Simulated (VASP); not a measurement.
# VMo3S8 (P-6m2) in VASP: single point with PBE

Aim: the single point of VMo3S8 with PBE.

Program: VASP 6.6.1. These are calculated values, not measurements. Logs are shortened: lines on timing, memory, paths and dates and some standing lists are left out, and cuts for length are marked.

## (1) The cell of the first run

It takes space group P-6m2 (No. 187, hexagonal). Conventional cell: a = 3.282 Å, b = 3.282 Å, c = 27.512 Å, α = 90.00°, β = 90.00°, γ = 120.00°. V (site symmetry -6m2) has 6 S at 2.49 Å and 6 V at 3.28 Å within 3.3 Å. Mo (site symmetry -6m2) has 6 S at 2.49 Å and 6 Mo at 3.28 Å within 3.3 Å. Mo (site symmetry 3m) has 6 S at 2.49 Å and 6 Mo at 3.28 Å within 3.3 Å. S (site symmetry 3m) has 3 Mo at 2.49 Å and 7 S at 3.22 to 3.28 Å within 3.3 Å. S (site symmetry 3m) has 3 Mo at 2.49 Å and 7 S at 3.22 to 3.28 Å within 3.3 Å. S (site symmetry 3m) has 3 Mo at 2.49 Å and 7 S at 3.22 to 3.28 Å within 3.3 Å. Within 3.3 Å of S (site symmetry 3m) lie 3 V at 2.49 Å and 7 S at 3.22 to 3.28 Å.

## (2) Single point, PBE, collinear spin, ferrimagnetic start

Contents of INCAR:

```
ALGO = Normal
EDIFF = 1E-6
ENCUT = 520
GGA = PE
ISIF = 2
ISMEAR = 0
ISPIN = 2
LASPH = T
LCHARG = F
LMAXMIX = 4
LORBIT = 11
LREAL = F
LWAVE = F
MAGMOM = 2 -1 -1 1 0 0 0 0 0 0 0 0
NBANDS = 68
NELM = 150
PREC = Accurate
SIGMA = 0.1
```

Contents of KPOINTS:

```
k-points
0
Gamma
  6 6 1
```

Contents of POSCAR:

```
VMo3S8
1.0
    3.2823803700      0.0000000000      0.0000000000
   -1.6411901800      2.8426247900      0.0000000000
    0.0000000000      0.0000000000     27.5121415500
V Mo S
1 3 8
Direct
    0.6666666700      0.3333333300      0.5000000000
    0.6666666700      0.3333333300      0.0000000000
    0.3333333300      0.6666666700      0.2500000000
    0.3333333300      0.6666666700      0.7500000000
    0.6666666700      0.3333333300      0.1915409900
    0.6666666700      0.3333333300      0.6915409900
    0.3333333300      0.6666666700      0.0584590100
    0.3333333300      0.6666666700      0.5584590100
    0.6666666700      0.3333333300      0.3084590100
    0.6666666700      0.3333333300      0.8084590100
    0.3333333300      0.6666666700      0.9415409900
    0.3333333300      0.6666666700      0.4415409900
```

Potentials or basis: VASP PAW PBE potentials, release 64 (V_sv, Mo_sv, S).

Run with:

```sh
$ cat potpaw_PBE.64/V_sv/POTCAR potpaw_PBE.64/Mo_sv/POTCAR potpaw_PBE.64/S/POTCAR > POTCAR
$ mpirun -np 1 vasp_std > vasp.out
```

OUTCAR:

```text
EDIFF = 1E-6
   ENCUT = 520
   GGA = PE
   ISIF = 2
   ISMEAR = 0
   ISPIN = 2
   LASPH = T
   LORBIT = 11
   LREAL = F
   NELM = 150
   PREC = Accurate

 ion  position               nearest neighbor table
   1  0.667  0.333  0.500-   8 2.49  12 2.49   8 2.49  12 2.49   8 2.49  12 2.49
   2  0.667  0.333  0.000-   7 2.49  11 2.49   7 2.49  11 2.49   7 2.49  11 2.49
   3  0.333  0.667  0.250-   5 2.49   9 2.49   5 2.49   9 2.49   5 2.49   9 2.49
   4  0.333  0.667  0.750-   6 2.49  10 2.49   6 2.49  10 2.49   6 2.49  10 2.49
   5  0.667  0.333  0.192-   3 2.49   3 2.49   3 2.49
   6  0.667  0.333  0.692-   4 2.49   4 2.49   4 2.49
   7  0.333  0.667  0.058-   2 2.49   2 2.49   2 2.49
   8  0.333  0.667  0.558-   1 2.49   1 2.49   1 2.49
   9  0.667  0.333  0.308-   3 2.49   3 2.49   3 2.49
  10  0.667  0.333  0.808-   4 2.49   4 2.49   4 2.49
  11  0.333  0.667  0.942-   2 2.49   2 2.49   2 2.49
  12  0.333  0.667  0.442-   1 2.49   1 2.49   1 2.49

  LATTYP: Found a hexagonal cell.
 ALAT       =     3.2823803700
 C/A-ratio  =     8.3817651974

  Lattice vectors:

 A1 = (   3.2823803700,   0.0000000000,   0.0000000000)
 A2 = (  -1.6411901800,   2.8426247900,   0.0000000000)
 A3 = (   0.0000000000,   0.0000000000,  27.5121415500)

Analysis of symmetry for initial positions (statically):
=====================================================================
 Subroutine PRICEL returns:
 Original cell was already a primitive cell.

 Routine SETGRP: Setting up the symmetry group for a
 hexagonal supercell.

 Subroutine GETGRP returns: Found 12 space group operations
 (whereof 12 operations were pure point group operations)
 out of a pool of 24 trial point group operations.

The static configuration has the point symmetry D_3h.

Analysis of symmetry for dynamics (positions and initial velocities):
=====================================================================
 Subroutine PRICEL returns:
 Original cell was already a primitive cell.

 Routine SETGRP: Setting up the symmetry group for a
 hexagonal supercell.

 Subroutine GETGRP returns: Found 12 space group operations
 (whereof 12 operations were pure point group operations)
 out of a pool of 24 trial point group operations.

The dynamic configuration has the point symmetry D_3h.
[... 164 lines left out ...]

 val. band max:        4.7767431912   @ k =   0.0000   0.0000   0.0000
 cond. band min:       4.9117479335   @ k =   0.5000  -0.0000   0.0000
 fundamental gap:      0.1350047424
 Fermi energy:         4.8082825943

 spin component 1

 k-point     1 :       0.0000    0.0000    0.0000
  band No.  band energies     occupation
      1     -60.3987      1.00000
      2     -56.5908      1.00000
      3     -56.5216      1.00000
      4     -56.5155      1.00000
      5     -34.2071      1.00000
      6     -34.2071      1.00000
[... 451 lines left out ...]
     62       7.4756      0.00000
     63       7.5071      0.00000
 Fermi energy:         4.8082825943

 spin component 2

 k-point     1 :       0.0000    0.0000    0.0000
  band No.  band energies     occupation
      1     -59.3521      1.00000
      2     -56.5913      1.00000
      3     -56.5224      1.00000
      4     -56.5162      1.00000
      5     -33.1376      1.00000
      6     -33.1376      1.00000
[... 451 lines left out ...]
     62       7.5066      0.00000
     63       7.5741      0.00000
 [bands above 63 left out]

------------------------ aborting loop because EDIFF is reached ----------------------------------------

  FORCE on cell =-STRESS in cart. coord.  units (eV):
  Direction    XX          YY          ZZ          XY          YZ          ZX
  --------------------------------------------------------------------------------------
  -------------------------------------------------------------------------------------
  Total      -14.6361101    -14.6361102    -18.0165594     -0.0000000     -0.0000000     -0.0000000
  in kB      -91.3489180    -91.3489183   -112.4474464     -0.0000002     -0.0000000     -0.0000000
  external PRESSURE =     -98.3817609 kB  Pullay stress =       0.0000000 kB

 VOLUME and BASIS-vectors are now :
 -----------------------------------------------------------------------------
  energy-cutoff  :      520.00
  volume of cell :      256.70
      direct lattice vectors                 reciprocal lattice vectors
     3.282380370  0.000000000  0.000000000     0.304656952  0.175893773  0.000000000
    -1.641190180  2.842624790  0.000000000     0.000000000  0.351787546  0.000000000
     0.000000000  0.000000000 27.512141550     0.000000000  0.000000000  0.036347589

 POSITION                                       TOTAL-FORCE (eV/Angst)
 -----------------------------------------------------------------------------------
      1.64119      0.94754     13.75607         0.000000     -0.000000     -0.000254
      1.64119      0.94754      0.00000         0.000000     -0.000000      0.000112
     -0.00000      1.89508      6.87804        -0.000000     -0.000000     -0.004011
     -0.00000      1.89508     20.63411        -0.000000      0.000000      0.003921
      1.64119      0.94754      5.26970        -0.000000     -0.000000      1.266285
      1.64119      0.94754     19.02577         0.000000     -0.000000      1.260567
     -0.00000      1.89508      1.60833         0.000000     -0.000000     -1.264302
     -0.00000      1.89508     15.36440        -0.000000     -0.000000     -1.882075
      1.64119      0.94754      8.48637         0.000000     -0.000000     -1.260850
      1.64119      0.94754     22.24244        -0.000000     -0.000000     -1.266000
     -0.00000      1.89508     25.90381        -0.000000      0.000000      1.264327
     -0.00000      1.89508     12.14774        -0.000000      0.000000      1.882281
 -----------------------------------------------------------------------------------
    total drift:                                0.000000     -0.000000     -0.000158

  FREE ENERGIE OF THE ION-ELECTRON SYSTEM (eV)
  ---------------------------------------------------
  free  energy   TOTEN  =       -84.5583854406 eV

  energy  without entropy=      -84.5551825556  energy(sigma->0) =      -84.55678400

 total charge

# of ion       s       p       d       tot
------------------------------------------
    1        2.215   6.177   2.912  11.305
    2        2.264   6.177   3.794  12.234
    3        2.264   6.177   3.794  12.234
    4        2.264   6.177   3.794  12.235
    5        1.363   2.295   0.000   3.658
    6        1.364   2.293   0.000   3.657
    7        1.364   2.294   0.000   3.658
    8        1.367   2.277   0.000   3.644
    9        1.364   2.293   0.000   3.657
   10        1.363   2.295   0.000   3.659
   11        1.364   2.294   0.000   3.658
   12        1.367   2.277   0.000   3.644
--------------------------------------------------
tot         19.923  43.026  14.293  77.242

 magnetization (x)

# of ion       s       p       d       tot
------------------------------------------
    1        0.011   0.013   1.019   1.043
    2       -0.000  -0.000  -0.001  -0.001
    3       -0.000  -0.000  -0.001  -0.001
    4       -0.000  -0.000  -0.001  -0.001
    5       -0.000  -0.000   0.000  -0.000
    6       -0.000   0.000   0.000   0.000
    7       -0.000  -0.000   0.000  -0.000
    8       -0.002  -0.083   0.000  -0.085
    9       -0.000   0.000   0.000  -0.000
   10        0.000  -0.000   0.000  -0.000
   11       -0.000  -0.000   0.000  -0.000
   12       -0.002  -0.083   0.000  -0.085
--------------------------------------------------
tot          0.007  -0.153   1.016   0.871
```

stdout:

```text
POSCAR found type information on POSCAR V MoS
 POSCAR found :  3 types and      12 ions
 scaLAPACK will be used
 LDA part: xc-table for (Slater+PW92), standard interpolation
 POSCAR, INCAR and KPOINTS ok, starting setup
 FFT: planning ... GRIDC
 FFT: planning ... GRID_SOFT
 FFT: planning ... GRID
 WAVECAR not read
 entering main loop
```

Wall time 10 min (1 thread of Intel Xeon (Emerald Rapids), shared host); peak memory 0.54 GiB.

Results:

```yaml
Free_energy: -84.5584 eV
Pressure: -9.8 GPa
Largest_force: 1.882 eV/Å
Band_gap_on_the_k_mesh: 0.14 eV (least direct gap 0.74 eV)
Net_moment: 0.98 μB per cell
Site_moments: V +1.04; Mo -0.00; S -0.00, +0.00, -0.09 (each value once) μB
Valence_electrons_inside_the_program's_atomic_spheres: V 11.30; Mo 12.23; S 3.66, 3.64 (each value once)
```

Forces on the atoms (eV/Å):
```
V    0.000  0.000  0.000
Mo   0.000  0.000  0.000
Mo   0.000  0.000 -0.004
Mo   0.000  0.000  0.004
S    0.000  0.000  1.266
S    0.000  0.000  1.261
S    0.000  0.000 -1.264
S    0.000  0.000 -1.882
S    0.000  0.000 -1.261
S    0.000  0.000 -1.266
S    0.000  0.000  1.264
S    0.000  0.000  1.882
```

Caveat: the cell stands under tension; this functional lacks dispersion, which binds layers or chains, so the pressure and a relaxed spacing across them are unreliable; forces of over 1 eV/Å act on the atoms, so gaps and moduli don't describe the material at rest. A k mesh can miss the band edges.
